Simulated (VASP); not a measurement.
# BN (R-3m) in VASP: a series of runs

Runs on BN. Level: r2SCAN. Tasks: single point, relaxation of cell and atoms.

Program: VASP 6.6.1. These are calculated values, not measurements. Logs are shortened: lines on timing, memory, paths and dates and some standing lists are left out, and cuts for length are marked.

### 1 The cell of the first run

Symmetry: R-3m, No. 166, trigonal system. The conventional cell has a = 2.358 Å, b = 2.358 Å, c = 11.266 Å, α = 90.00°, β = 90.00°, γ = 120.00°. Within 3.1 Å of B (site symmetry -3m) lie 6 N at 2.32 Å and 6 B at 2.36 Å. N (site symmetry -3m) has 6 B at 2.32 Å and 6 N at 2.36 Å within 3.1 Å.

### 2 Single point, r2SCAN

Contents of POSCAR:

```
BN
1.0
    1.1790095309      0.6807014700      3.7553636911
   -1.1790095309      0.6807014700      3.7553636911
    0.0000000000     -1.3614029401      3.7553636911
B N
1 1
Direct
    0.0000000000      0.0000000000      0.0000000000
    0.5000000000      0.5000000000      0.5000000000
```

Contents of INCAR.step1:

```
  PREC = Accurate
  ENCUT = 520
  ISMEAR = 0
  SIGMA = 0.1
  LREAL = F
  LASPH = T
  NELM = 60
  NBANDS = 11
  GGA = PE
  ALGO = Normal
  EDIFF = 1E-4
  LWAVE = T
  LCHARG = F
```

Contents of INCAR.step2:

```
  PREC = Accurate
  ENCUT = 520
  EDIFF = 1E-6
  ISMEAR = 0
  SIGMA = 0.1
  LREAL = F
  LASPH = T
  NELM = 60
  ALGO = Normal
  ISIF = 2
  LWAVE = F
  LCHARG = F
  METAGGA = R2SCAN
  LMIXTAU = T
  NBANDS = 11
  ISTART = 1
```

Contents of KPOINTS:

```
Automatic mesh
0
Gamma
  12 12 12
```

Potentials or basis: VASP PAW PBE potentials, release 64 (B, N).

Launch:

```sh
cat potpaw_PBE.64/B/POTCAR potpaw_PBE.64/N/POTCAR > POTCAR
cp INCAR.step1 INCAR
mpirun -np 1 vasp_std > vasp.out
cp INCAR.step2 INCAR
mpirun -np 1 vasp_std > vasp.out
```

OUTCAR:

```text
PREC = Accurate
   ENCUT = 520
   EDIFF = 1E-6
   ISMEAR = 0
   LREAL = F
   LASPH = T
   NELM = 60
   ISIF = 2
   METAGGA = R2SCAN
   ISTART = 1

 ion  position               nearest neighbor table
   1  0.000  0.000  0.000-
   2  0.500  0.500  0.500-

  LATTYP: Found a trigonal (rhomboedric) cell.
 ALAT       =     3.9945180457
 COS(alpha) =     0.8257648184

  Lattice vectors:

 A1 = (   1.1790095309,   0.6807014700,   3.7553636911)
 A2 = (  -1.1790095309,   0.6807014700,   3.7553636911)
 A3 = (   0.0000000000,  -1.3614029401,   3.7553636911)

Analysis of symmetry for initial positions (statically):
=====================================================================
 Subroutine PRICEL returns:
 Original cell was already a primitive cell.

 Routine SETGRP: Setting up the symmetry group for a
 trigonal (rhombohedral) supercell.

 Subroutine GETGRP returns: Found 12 space group operations
 (whereof 12 operations were pure point group operations)
 out of a pool of 12 trial point group operations.

The static configuration has the point symmetry D_3d.

Analysis of symmetry for dynamics (positions and initial velocities):
=====================================================================
 Subroutine PRICEL returns:
 Original cell was already a primitive cell.

 Routine SETGRP: Setting up the symmetry group for a
 trigonal (rhombohedral) supercell.

 Subroutine GETGRP returns: Found 12 space group operations
 (whereof 12 operations were pure point group operations)
 out of a pool of 12 trial point group operations.

The dynamic configuration has the point symmetry D_3d.

 Subroutine INISYM returns: Found 12 space group operations
 (whereof 12 operations are pure point group operations),
 and found     1 'primitive' translations

----------------------------------------------------------------------------------------

                                     Primitive cell

  volume of cell :      18.0833

  direct lattice vectors                    reciprocal lattice vectors
     1.179009531  0.680701470  3.755363691     0.424084782  0.244845463  0.088761931
    -1.179009531  0.680701470  3.755363691    -0.424084782  0.244845463  0.088761931
     0.000000000 -1.361402940  3.755363691     0.000000000 -0.489690926  0.088761931

  length of vectors
     3.994518046  3.994518046  3.994518046     0.497670457  0.497670457  0.497670457

  position of ions in fractional coordinates (direct lattice)
     0.000000000  0.000000000  0.000000000
     0.500000000  0.500000000  0.500000000

  ion indices of the primitive-cell ions
   primitive index   ion index
                 1           1
                 2           2

----------------------------------------------------------------------------------------

 KPOINTS: Automatic mesh

Automatic generation of k-mesh.
 Grid dimensions read from file:
 generate k-points for:   12   12   12

 Generating k-lattice:

  Cartesian coordinates                     Fractional coordinates (reciprocal lattice)
     0.035340399  0.020403789  0.007396828     0.083333333  0.000000000  0.000000000
    -0.035340399  0.020403789  0.007396828     0.000000000  0.083333333  0.000000000
     0.000000000 -0.040807577  0.007396828    -0.000000000 -0.000000000  0.083333333

  Length of vectors
     0.041472538  0.041472538  0.041472538

  Shift w.r.t. Gamma in fractional coordinates (k-lattice)
     0.000000000  0.000000000  0.000000000

 Subroutine IBZKPT returns following result:
 ===========================================

 Found    189 irreducible k-points:

 Following reciprocal coordinates:
            Coordinates               Weight
  0.000000  0.000000  0.000000      1.000000
  0.083333  0.000000 -0.000000      6.000000
  0.166667  0.000000  0.000000      6.000000
  0.250000  0.000000  0.000000      6.000000
  0.333333  0.000000  0.000000      6.000000
  0.416667  0.000000  0.000000      6.000000
[... 16 lines left out ...]
  0.500000  0.166667  0.000000     12.000000
 -0.416667  0.166667  0.000000     12.000000
 [... further k-points ...]
   k-points           NKPTS =    189   k-points in BZ     NKDIM =    189   number of bands    NBANDS=     11
   number of dos      NEDOS =    301   number of ions     NIONS =      2
   total plane-waves  NPLWV =  27000
   dimension x,y,z NGX =    30 NGY =   30 NGZ =   30
   dimension x,y,z NGXF=    60 NGYF=   60 NGZF=   60
   ions per type =               1   1
   NGX,Y,Z   is equivalent  to a cutoff of  12.49, 12.49, 12.49 a.u.
   NGXF,Y,Z  is equivalent  to a cutoff of  24.97, 24.97, 24.97 a.u.
 SYSTEM =  unknown system
   PREC   = accura    normal or accurate (medium, high low for compatibility)
   ISTART =      1    job   : 0-new  1-cont  2-samecut
   ICHARG =      0    charge: 1-file 2-atom 10-const
   ISPIN  =      1    spin polarized calculation?
   LNONCOLLINEAR =      F non collinear calculations
   LSORBIT =      F    spin-orbit coupling
   LASPH  =      T    aspherical Exc in radial PAW
   ENCUT  =  520.0 eV  38.22 Ry    6.18 a.u.   7.43  7.43  7.43*2*pi/ulx,y,z
   NELM   =     60;   NELMIN=  2; NELMDL=  0     # of ELM steps
   EDIFF  = 0.1E-05   stopping-criterion for ELM
   LREAL  =      F    real-space projection
[... 7 lines left out ...]
   TEBEG  =    0.0;   TEEND  =   0.0 temperature during run
   PSTRESS=    0.0 pullay stress
   NELECT =       8.0000    total number of electrons
   NUPDOWN=      -1.0000    fix difference up-down
   EMIN   =  10.00;   EMAX   =-10.00  energy-range for DOS
   EFERMI =   0.00;   METHOD = LEGACY
   ISMEAR =     0;   SIGMA  =   0.10  broadening in eV -4-tet -1-fermi 0-gaus
   EFERMI_NEDOS =   21; number of points for ismear=-14 and -15
   IALGO  =     38    algorithm
   IMIX   =      4    mixing-type and parameters
     AMIX     =   0.40;   BMIX     =  1.00
     AMIX_MAG =   1.60;   BMIX_MAG =  1.00
  volume/ion in A,a.u.               =       9.04        61.02
  Fermi-wavevector in a.u.,A,eV,Ry     =   1.247419  2.357280 21.171407  1.556055
  Thomas-Fermi vector in A             =   2.381552
   LORBIT       =      0    0 simple, 1 ext, 2 COOP (PROOUT), +10 PAW based schemes
   METAGGA = R2SCAN    functional components
   LHFCALC =     F    Hartree Fock is set to
   AEXX    =    0.0000 exact exchange contribution
   IVDW    =     0    specifies the selected vdW correction
   LEPSILON=     F    determine dielectric tensor
   LRPA    =     F    only Hartree local field effects (RPA)
 non-spin polarized calculation
 Gauss-broadening in eV      SIGMA  =   0.10
  energy-cutoff  :      520.00
  volume of cell :       18.08
 maximum number of plane-waves:       509
 NGX is ok and might be reduce to    30

 number of electron       8.0000000 magnetization

 Free energy of the ion-electron system (eV)
  ---------------------------------------------------
  ext. energy  EPLUGINS =         0.00000000
  ---------------------------------------------------
  free energy    TOTEN  =        -9.68804769 eV

  energy without entropy =       -9.68270804  energy(sigma->0) =       -9.68537787

 E-fermi :   4.6813     XC(G=0): -12.2627

 val. band max:        4.6773800790   @ k =  -0.4167   0.5000   0.0833
 cond. band min:       4.6868929949   @ k =  -0.3333   0.1667   0.0833
 fundamental gap:      0.0095129159
 Fermi energy:         4.6813489271

 k-point     1 :       0.0000    0.0000    0.0000
  band No.  band energies     occupation
      1     -13.7697      2.00000
      2      -3.6167      2.00000
      3      -2.3024      2.00000
      4       7.1570      0.00000
      5       7.1570      0.00000
      6      12.1731      0.00000
      7      15.5246      0.00000
      8      15.5246      0.00000
      9      23.9589      0.00000
     10      30.4959      0.00000
     11      30.4959      0.00000

 k-point     2 :       0.0833    0.0000   -0.0000
  band No.  band energies     occupation
      1     -13.5734      2.00000
      2      -3.5713      2.00000
      3      -1.9598      2.00000
      4       6.5956      0.00000
      5       7.0252      0.00000
      6      12.0352      0.00000
      7      14.7912      0.00000
      8      15.1665      0.00000
      9      24.4416      0.00000
     10      27.9494      0.00000
     11      31.2128      0.00000

 k-point     3 :       0.1667    0.0000    0.0000
  band No.  band energies     occupation
      1     -12.9942      2.00000
      2      -3.3225      2.00000
      3      -1.0687      2.00000
      4       5.1016      0.00000
      5       6.6809      0.00000
      6      11.4722      0.00000
      7      13.0670      0.00000
      8      14.3031      0.00000
      9      24.7406      0.00000
     10      26.3704      0.00000
     11      28.8196      0.00000

 k-point     4 :       0.2500    0.0000    0.0000
  band No.  band energies     occupation
      1     -12.0685      2.00000
      2      -2.7781      2.00000
      3       0.1728      2.00000
      4       3.1004      2.00000
      5       6.2419      0.00000
      6       9.8049      0.00000
      7      11.6266      0.00000
      8      13.3120      0.00000
      9      23.3265      0.00000
     10      26.8831      0.00000
     11      27.2556      0.00000
[... 239 lines left out ...]
 k-point    22 :       0.4167    0.1667    0.0000
  band No.  band energies     occupation
      1     -10.3252      2.00000
      2      -2.3079      2.00000
      3       0.7905      2.00000
      4       3.1604      2.00000
      5       4.3818      1.99998
      6       8.5994      0.00000
      7       8.8930      0.00000
      8      10.8479      0.00000
      9      23.6289      0.00000
     10      25.7411      0.00000
     11      27.6225      0.00000

 k-point    23 :       0.5000    0.1667    0.0000
  band No.  band energies     occupation
      1      -9.2399      2.00000
      2      -1.7334      2.00000
      3       0.0969      2.00000
      4       3.1047      2.00000
      5       4.1921      2.00000
      6       7.0325      0.00000
      7       8.7753      0.00000
      8       9.6322      0.00000
      9      23.4685      0.00000
     10      24.2338      0.00000
     11      27.5407      0.00000

 k-point    24 :      -0.4167    0.1667    0.0000
  band No.  band energies     occupation
      1      -8.7710      2.00000
      2      -1.9794      2.00000
      3       1.0813      2.00000
      4       2.7159      2.00000
      5       3.5723      2.00000
      6       6.1486      0.00000
      7       8.6889      0.00000
      8       9.5586      0.00000
      9      23.1301      0.00000
     10      24.1819      0.00000
     11      27.7896      0.00000

 [... further k-points ...]
[... 5 lines left out ...]
  --------------------------------------------------------------------------------------
  -------------------------------------------------------------------------------------
  Total       -3.7561760     -3.7561760     -3.5880602      0.0000000      0.0000000      0.0000000
  in kB     -332.7968852   -332.7968852   -317.9018467      0.0000000      0.0000000      0.0000000
  external PRESSURE =    -327.8318724 kB  Pullay stress =       0.0000000 kB

 VOLUME and BASIS-vectors are now :
 -----------------------------------------------------------------------------
  energy-cutoff  :      520.00
  volume of cell :       18.08
      direct lattice vectors                 reciprocal lattice vectors
     1.179009531  0.680701470  3.755363691     0.424084782  0.244845463  0.088761931
    -1.179009531  0.680701470  3.755363691    -0.424084782  0.244845463  0.088761931
     0.000000000 -1.361402940  3.755363691     0.000000000 -0.489690926  0.088761931

 POSITION                                       TOTAL-FORCE (eV/Angst)
 -----------------------------------------------------------------------------------
      0.00000      0.00000      0.00000         0.000000     -0.000000     -0.000000
      0.00000     -0.00000      5.63305        -0.000000      0.000000      0.000000
 -----------------------------------------------------------------------------------
    total drift:                               -0.000000      0.000000      0.000000

  FREE ENERGIE OF THE ION-ELECTRON SYSTEM (eV)
  ---------------------------------------------------
  free  energy   TOTEN  =        -9.6880476884 eV

  energy  without entropy=       -9.6827080417  energy(sigma->0) =       -9.68537787
```

Wall time 2.1 min (1 thread of Intel Xeon 6975P-C (Granite Rapids), shared host); peak memory 0.18 GiB.

Results:

```yaml
Free_energy: -9.6880 eV
Pressure: -32.8 GPa
Band_gap_on_the_k_mesh: zero (bands 4 and 5 overlap by 4.19 eV)
```

Caveat: the cell stands under tension; the PAW data sets were made with another functional, which shifts forces and pressure a little.

[end of part 1 of 2]
